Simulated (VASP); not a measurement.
# WS2 (R3m) in VASP: notebook

WS2 is run at these levels: PBEsol; tasks: single point, relaxation of cell and atoms.

Program: VASP 6.6.1. These are calculated values, not measurements. Logs are shortened: lines on timing, memory, paths and dates and some standing lists are left out, and cuts for length are marked.

**1. The cell of the first run**

Symmetry: R3m, No. 160, trigonal system. The conventional cell has a = 3.158 Å, b = 3.158 Å, c = 18.490 Å, α = 90.00°, β = 90.00°, γ = 120.00°. Within 3.2 Å of W (site symmetry 3m) lie 6 S at 2.39 to 2.42 Å and 6 W at 3.16 Å. S (site symmetry 3m) has 3 W at 2.39 Å and 7 S at 3.13 to 3.16 Å within 3.2 Å. S (site symmetry 3m) has 3 W at 2.42 Å and 7 S at 3.13 to 3.16 Å within 3.2 Å.

**2. Single point, PBEsol**

The input, INCAR:

```
SYSTEM = WS2
PREC = Accurate
ENCUT = 520
EDIFF = 1E-7
ISMEAR = 0
SIGMA = 0.02
LREAL = .False.
LASPH = .True.
NELM = 80
ALGO = Normal
ISIF = 2
LWAVE = .False.
LCHARG = .True.
GGA = PS
LELF = .True.
LVHAR = .True.
NBANDS = 20
```

The input, KPOINTS:

```
Automatic mesh
0
Gamma
  12 12 12
  0 0 0
```

The input, POSCAR:

```
WS2
1.0
    1.5790003843      0.9116362969      6.1633300000
   -1.5790003843      0.9116362969      6.1633300000
    0.0000000000     -1.8232725938      6.1633300000
W S
1 2
Direct
    0.0000000000      0.0000000000      0.0000000000
    0.7503000000      0.7503000000      0.7503000000
    0.5810000000      0.5810000000      0.5810000000
```

Potentials or basis: VASP PAW PBE potentials, release 64 (W_sv, S).

Started as:

```bash
$ cat potpaw_PBE.64/W_sv/POTCAR potpaw_PBE.64/S/POTCAR > POTCAR
$ mpirun -np 1 vasp_std > vasp.out
```

OUTCAR:

```text
SYSTEM = WS2
   PREC = Accurate
   ENCUT = 520
   EDIFF = 1E-7
   ISMEAR = 0
   LREAL = .False.
   LASPH = .True.
   NELM = 80
   ISIF = 2
   GGA = PS

 ion  position               nearest neighbor table
   1  0.000  0.000  0.000-   2 2.39   2 2.39   2 2.39   3 2.42   3 2.42   3 2.42
   2  0.750  0.750  0.750-   1 2.39   1 2.39   1 2.39
   3  0.581  0.581  0.581-   1 2.42   1 2.42   1 2.42

  LATTYP: Found a trigonal (rhomboedric) cell.
 ALAT       =     6.4273602389
 COS(alpha) =     0.8792939096

  Lattice vectors:

 A1 = (   1.5790003843,   0.9116362969,   6.1633300000)
 A2 = (  -1.5790003843,   0.9116362969,   6.1633300000)
 A3 = (   0.0000000000,  -1.8232725938,   6.1633300000)

Analysis of symmetry for initial positions (statically):
=====================================================================
 Subroutine PRICEL returns:
 Original cell was already a primitive cell.

 Routine SETGRP: Setting up the symmetry group for a
 trigonal (rhombohedral) supercell.

 Subroutine GETGRP returns: Found  6 space group operations
 (whereof  6 operations were pure point group operations)
 out of a pool of 12 trial point group operations.

The static configuration has the point symmetry C_3v.

Analysis of symmetry for dynamics (positions and initial velocities):
=====================================================================
 Subroutine PRICEL returns:
 Original cell was already a primitive cell.

 Routine SETGRP: Setting up the symmetry group for a
 trigonal (rhombohedral) supercell.

 Subroutine GETGRP returns: Found  6 space group operations
 (whereof  6 operations were pure point group operations)
 out of a pool of 12 trial point group operations.

The dynamic configuration has the point symmetry C_3v.

 Subroutine INISYM returns: Found  6 space group operations
 (whereof  6 operations are pure point group operations),
 and found     1 'primitive' translations

----------------------------------------------------------------------------------------

                                     Primitive cell

  volume of cell :      53.2317

  direct lattice vectors                    reciprocal lattice vectors
     1.579000384  0.911636297  6.163330000     0.316656034  0.182821447  0.054083318
    -1.579000384  0.911636297  6.163330000    -0.316656034  0.182821447  0.054083318
     0.000000000 -1.823272594  6.163330000     0.000000000 -0.365642893  0.054083318

  length of vectors
     6.427360239  6.427360239  6.427360239     0.369621064  0.369621064  0.369621064

  position of ions in fractional coordinates (direct lattice)
     0.000000000  0.000000000  0.000000000
     0.750300000  0.750300000  0.750300000
     0.581000000  0.581000000  0.581000000

  ion indices of the primitive-cell ions
   primitive index   ion index
                 1           1
                 2           2
                 3           3

----------------------------------------------------------------------------------------

 KPOINTS: Automatic mesh

Automatic generation of k-mesh.
 Grid dimensions read from file:
 generate k-points for:   12   12   12

 Generating k-lattice:

  Cartesian coordinates                     Fractional coordinates (reciprocal lattice)
     0.026388003  0.015235121  0.004506943     0.083333333  0.000000000  0.000000000
    -0.026388003  0.015235121  0.004506943     0.000000000  0.083333333  0.000000000
     0.000000000 -0.030470241  0.004506943     0.000000000  0.000000000  0.083333333

  Length of vectors
     0.030801755  0.030801755  0.030801755

  Shift w.r.t. Gamma in fractional coordinates (k-lattice)
     0.000000000  0.000000000  0.000000000

 Subroutine IBZKPT returns following result:
 ===========================================

 Found    189 irreducible k-points:

 Following reciprocal coordinates:
            Coordinates               Weight
  0.000000  0.000000  0.000000      1.000000
  0.083333  0.000000  0.000000      6.000000
  0.166667  0.000000  0.000000      6.000000
  0.250000  0.000000  0.000000      6.000000
  0.333333  0.000000  0.000000      6.000000
  0.416667  0.000000  0.000000      6.000000
[... 16 lines left out ...]
  0.500000  0.166667  0.000000     12.000000
 -0.416667  0.166667  0.000000     12.000000
 [... further k-points ...]
   k-points           NKPTS =    189   k-points in BZ     NKDIM =    189   number of bands    NBANDS=     20
   number of dos      NEDOS =    301   number of ions     NIONS =      3
   total plane-waves  NPLWV = 110592
   dimension x,y,z NGX =    48 NGY =   48 NGZ =   48
   dimension x,y,z NGXF=    96 NGYF=   96 NGZF=   96
   ions per type =               1   2
   NGX,Y,Z   is equivalent  to a cutoff of  12.42, 12.42, 12.42 a.u.
   NGXF,Y,Z  is equivalent  to a cutoff of  24.83, 24.83, 24.83 a.u.
 SYSTEM =  WS2
   PREC   = accura    normal or accurate (medium, high low for compatibility)
   ISTART =      0    job   : 0-new  1-cont  2-samecut
   ICHARG =      2    charge: 1-file 2-atom 10-const
   ISPIN  =      1    spin polarized calculation?
   LNONCOLLINEAR =      F non collinear calculations
   LSORBIT =      F    spin-orbit coupling
   LASPH  =      T    aspherical Exc in radial PAW
   ENCUT  =  520.0 eV  38.22 Ry    6.18 a.u.  11.95 11.95 11.95*2*pi/ulx,y,z
   NELM   =     80;   NELMIN=  2; NELMDL= -5     # of ELM steps
   EDIFF  = 0.1E-06   stopping-criterion for ELM
   LREAL  =      F    real-space projection
   EDIFFG = 0.1E-05   stopping-criterion for IOM
   NSW    =      0    number of steps for IOM
   IBRION =     -1    ionic relax: 0-MD 1-quasi-New 2-CG
   NFREE  =      0    steps in history (QN), initial steepest desc. (CG)
   ISIF   =      2    stress and relaxation
   ISYM   =      2    0-nonsym 1-usesym 2-fastsym
   POTIM  = 0.5000    time-step for ionic-motion
   TEBEG  =    0.0;   TEEND  =   0.0 temperature during run
   PSTRESS=    0.0 pullay stress
   NELECT =      26.0000    total number of electrons
   NUPDOWN=      -1.0000    fix difference up-down
   EMIN   =  10.00;   EMAX   =-10.00  energy-range for DOS
   EFERMI =   0.00;   METHOD = LEGACY
   ISMEAR =     0;   SIGMA  =   0.02  broadening in eV -4-tet -1-fermi 0-gaus
   EFERMI_NEDOS =   21; number of points for ismear=-14 and -15
   IALGO  =     38    algorithm
   IMIX   =      4    mixing-type and parameters
     AMIX     =   0.40;   BMIX     =  1.00
     AMIX_MAG =   1.60;   BMIX_MAG =  1.00
  volume/ion in A,a.u.               =      17.74       119.74
  Fermi-wavevector in a.u.,A,eV,Ry     =   1.289266  2.436359 22.615688  1.662206
  Thomas-Fermi vector in A             =   2.421169
   LORBIT       =      0    0 simple, 1 ext, 2 COOP (PROOUT), +10 PAW based schemes
   GGA     = PS    functional components
   LHFCALC =     F    Hartree Fock is set to
   AEXX    =    0.0000 exact exchange contribution
   IVDW    =     0    specifies the selected vdW correction
   LEPSILON=     F    determine dielectric tensor
   LRPA    =     F    only Hartree local field effects (RPA)
 non-spin polarized calculation
 Gauss-broadening in eV      SIGMA  =   0.02
  energy-cutoff  :      520.00
  volume of cell :       53.23
 maximum number of plane-waves:      1450
   NGX = 23   NGY = 23   NGZ = 23

 number of electron      26.0000001 magnetization

 Free energy of the ion-electron system (eV)
  ---------------------------------------------------
  ext. energy  EPLUGINS =         0.00000000
  ---------------------------------------------------
  free energy    TOTEN  =       -25.26331678 eV

  energy without entropy =      -25.26331678  energy(sigma->0) =      -25.26331678

 E-fermi :   7.5472     XC(G=0): -11.1156

 val. band max:        7.4015071392   @ k =   0.5000   0.5000   0.5000
 cond. band min:       8.3911760556   @ k =  -0.1667   0.1667   0.0000
 fundamental gap:      0.9896689163
 Fermi energy:         7.5472430198

 k-point     1 :       0.0000    0.0000    0.0000
  band No.  band energies     occupation
      1     -67.1910      2.00000
      2     -31.4607      2.00000
      3     -31.2782      2.00000
      4     -31.2782      2.00000
      5      -8.2558      2.00000
      6      -6.2415      2.00000
[... 12 lines left out ...]
     19      15.1547      0.00000
     20      15.8025      0.00000

 k-point     2 :       0.0833    0.0000    0.0000
  band No.  band energies     occupation
      1     -67.1897      2.00000
      2     -31.4562      2.00000
      3     -31.3033      2.00000
      4     -31.2840      2.00000
      5      -8.1351      2.00000
      6      -6.2069      2.00000
[... 12 lines left out ...]
     19      15.6183      0.00000
     20      15.8887      0.00000

 k-point     3 :       0.1667    0.0000    0.0000
  band No.  band energies     occupation
      1     -67.1862      2.00000
      2     -31.4438      2.00000
      3     -31.3713      2.00000
      4     -31.2999      2.00000
      5      -7.7903      2.00000
      6      -6.1078      2.00000
[... 12 lines left out ...]
     19      15.7760      0.00000
     20      16.4176      0.00000

 k-point     4 :       0.2500    0.0000    0.0000
  band No.  band energies     occupation
      1     -67.1815      2.00000
      2     -31.4631      2.00000
      3     -31.4268      2.00000
      4     -31.3214      2.00000
      5      -7.2742      2.00000
      6      -5.9603      2.00000
[... 12 lines left out ...]
     19      15.5536      0.00000
     20      16.0731      0.00000

 k-point     5 :       0.3333    0.0000    0.0000
  band No.  band energies     occupation
      1     -67.1768      2.00000
      2     -31.5533      2.00000
      3     -31.4098      2.00000
      4     -31.3429      2.00000
      5      -6.6828      2.00000
      6      -5.7958      2.00000
[... 12 lines left out ...]
     19      14.7055      0.00000
     20      15.1564      0.00000

 k-point     6 :       0.4167    0.0000    0.0000
  band No.  band energies     occupation
      1     -67.1734      2.00000
      2     -31.6185      2.00000
      3     -31.3973      2.00000
      4     -31.3585      2.00000
      5      -6.1745      2.00000
      6      -5.6628      2.00000
[... 12 lines left out ...]
     19      14.0106      0.00000
     20      14.7667      0.00000

 k-point     7 :       0.5000    0.0000    0.0000
  band No.  band energies     occupation
      1     -67.1721      2.00000
      2     -31.6422      2.00000
      3     -31.3927      2.00000
      4     -31.3642      2.00000
      5      -5.9640      2.00000
      6      -5.6117      2.00000
[... 12 lines left out ...]
     19      13.8582      0.00000
     20      14.6791      0.00000
[... 277 lines left out ...]
 k-point    20 :       0.2500    0.1667   -0.0000
  band No.  band energies     occupation
      1     -67.1833      2.00000
      2     -31.4332      2.00000
      3     -31.4251      2.00000
      4     -31.3181      2.00000
      5      -7.4467      2.00000
      6      -6.0575      2.00000
[... 12 lines left out ...]
     19      15.7646      0.00000
     20      16.1033      0.00000

 k-point    21 :       0.3333    0.1667    0.0000
  band No.  band energies     occupation
      1     -67.1792      2.00000
      2     -31.4912      2.00000
      3     -31.4183      2.00000
      4     -31.3498      2.00000
      5      -6.9643      2.00000
      6      -5.9200      2.00000
[... 12 lines left out ...]
     19      15.5547      0.00000
     20      16.1612      0.00000

 k-point    22 :       0.4167    0.1667    0.0000
  band No.  band energies     occupation
      1     -67.1751      2.00000
      2     -31.5532      2.00000
      3     -31.4036      2.00000
      4     -31.3847      2.00000
      5      -6.4228      2.00000
      6      -5.7548      2.00000
[... 12 lines left out ...]
     19      15.2796      0.00000
     20      15.8453      0.00000

 k-point    23 :       0.5000    0.1667    0.0000
  band No.  band energies     occupation
      1     -67.1721      2.00000
      2     -31.5969      2.00000
      3     -31.4114      2.00000
      4     -31.3928      2.00000
      5      -5.9746      2.00000
      6      -5.6095      2.00000
[... 12 lines left out ...]
     19      15.2926      0.00000
     20      15.7464      0.00000

 k-point    24 :      -0.4167    0.1667    0.0000
  band No.  band energies     occupation
      1     -67.1710      2.00000
      2     -31.6126      2.00000
      3     -31.4214      2.00000
      4     -31.3888      2.00000
      5      -5.8028      2.00000
      6      -5.5428      2.00000
[... 12 lines left out ...]
     19      15.5803      0.00000
     20      15.7016      0.00000

 [... further k-points ...]
[... 5 lines left out ...]
  --------------------------------------------------------------------------------------
  -------------------------------------------------------------------------------------
  Total       -0.2882881     -0.2882881      0.0709386      0.0000000     -0.0000000     -0.0000000
  in kB       -8.6769447     -8.6769447      2.1351215      0.0000000     -0.0000000     -0.0000000
  external PRESSURE =      -5.0729226 kB  Pullay stress =       0.0000000 kB

 VOLUME and BASIS-vectors are now :
 -----------------------------------------------------------------------------
  energy-cutoff  :      520.00
  volume of cell :       53.23
      direct lattice vectors                 reciprocal lattice vectors
     1.579000384  0.911636297  6.163330000     0.316656034  0.182821447  0.054083318
    -1.579000384  0.911636297  6.163330000    -0.316656034  0.182821447  0.054083318
     0.000000000 -1.823272594  6.163330000     0.000000000 -0.365642893  0.054083318

 POSITION                                       TOTAL-FORCE (eV/Angst)
 -----------------------------------------------------------------------------------
      0.00000      0.00000      0.00000         0.000000      0.000000     -0.601536
      0.00000      0.00000     13.87304         0.000000     -0.000000      0.252438
      0.00000      0.00000     10.74268         0.000000      0.000000      0.349098
 -----------------------------------------------------------------------------------
    total drift:                                0.000000      0.000000      0.000001

  FREE ENERGIE OF THE ION-ELECTRON SYSTEM (eV)
  ---------------------------------------------------
  free  energy   TOTEN  =       -25.2633167814 eV

  energy  without entropy=      -25.2633167814  energy(sigma->0) =      -25.26331678
```

It took 9 min on 1 thread of Intel Xeon Platinum 8488C (Sapphire Rapids), shared host; peak memory 0.44 GiB.

What came out:

```yaml
Free_energy: -25.2633 eV
Pressure: -0.5 GPa
Largest_force: 0.602 eV/Å
Band_gap_on_the_k_mesh: 0.99 eV (least direct gap 1.89 eV)
```

Forces on the atoms (eV/Å):
```
W    0.000  0.000 -0.602
S    0.000  0.000  0.252
S    0.000  0.000  0.349
```

Caveat: the PAW data sets were made with another functional, which shifts forces and pressure a little; spin-orbit coupling is left out, which moves the levels of the heavy elements. A hybrid or GW would open this gap; PBEsol tends to underestimate it.

**3. Single point, PBEsol**

The input, INCAR:

```
SYSTEM = WS2
ALGO = Normal
EDIFF = 1E-7
ENCUT = 520
GGA = PS
ISIF = 2
ISMEAR = 0
LASPH = .TRUE.
LCHARG = .FALSE.
LREAL = .FALSE.
LWAVE = .FALSE.
NBANDS = 35
NELM = 80
PREC = Accurate
SIGMA = 0.05
```

The input, KPOINTS:

```
k-points
0
G
  10 6 10
  0 0 0
```

The input, POSCAR:

```
WS2
1.0
   -3.1476068045      0.0000000000      0.0000000000
    0.0000000000      5.4518149077      0.0000000000
    1.5738034023     -0.9086358179     -6.3704647422
W S
2 4
Direct
    0.5010072705      0.5003357568      0.0020145410
    0.0010072705      0.0003357568      0.0020145410
    0.8780554529      0.6260184843      0.7561109058
    0.3780554529      0.1260184843      0.7561109058
    0.1239872766      0.7079957589      0.2479745532
    0.6239872766      0.2079957589      0.2479745532
```

Potentials or basis: VASP PAW PBE potentials, release 64 (W_sv, S).

Started as:

```bash
$ cat potpaw_PBE.64/W_sv/POTCAR potpaw_PBE.64/S/POTCAR > POTCAR
$ mpirun -np 1 vasp_std > vasp.out
```

Wall time 8 min (1 thread of Intel Xeon Platinum 8488C (Sapphire Rapids), shared host); peak memory 0.59 GiB.

The run converged. Its results:

```yaml
Free_energy: -50.5472 eV
Pressure: 0.1 GPa
Largest_force: 0.021 eV/Å
Band_gap_on_the_k_mesh: 1.18 eV
```

Forces in eV/Å, atoms in the order of the input:
```
W    0.000  0.000  0.000
W    0.000  0.000  0.000
S    0.000  0.000  0.021
S    0.000  0.000  0.021
S    0.000  0.000 -0.021
S    0.000  0.000 -0.021
```

Levels at points of the mesh, in eV from the valence-band top:
| k point | band 24 | band 25 | band 26 | band 27 | band 28 | band 29 |
| --- | --- | --- | --- | --- | --- | --- |
| (0.00, 0.00, 0.00) | -1.65 | -1.57 | -1.12 | 2.43 | 2.43 | 2.50 |
| (0.50, 0.00, 0.00) | -2.49 | -1.13 | -1.13 | 1.91 | 1.91 | 2.86 |
| (0.00, 0.50, 0.00) | -1.84 | -1.51 | -1.51 | 1.49 | 1.49 | 2.18 |
| (0.50, 0.50, 0.00) | -1.65 | -1.57 | -1.42 | 2.47 | 2.50 | 2.77 |
| (0.00, 0.00, 0.50) | -1.78 | -1.42 | 0.00 | 2.47 | 2.49 | 2.49 |
| (0.00, 0.50, 0.50) | -2.50 | -1.37 | -1.37 | 2.05 | 2.05 | 2.27 |

Caveat: the PAW data sets were made with another functional, which shifts forces and pressure a little; spin-orbit coupling is left out, which moves the levels of the heavy elements; this functional lacks dispersion, which binds the layers, so the pressure and a relaxed spacing across them are unreliable. A k mesh can miss the band edges.

(Part 1 of 2 ends here.)
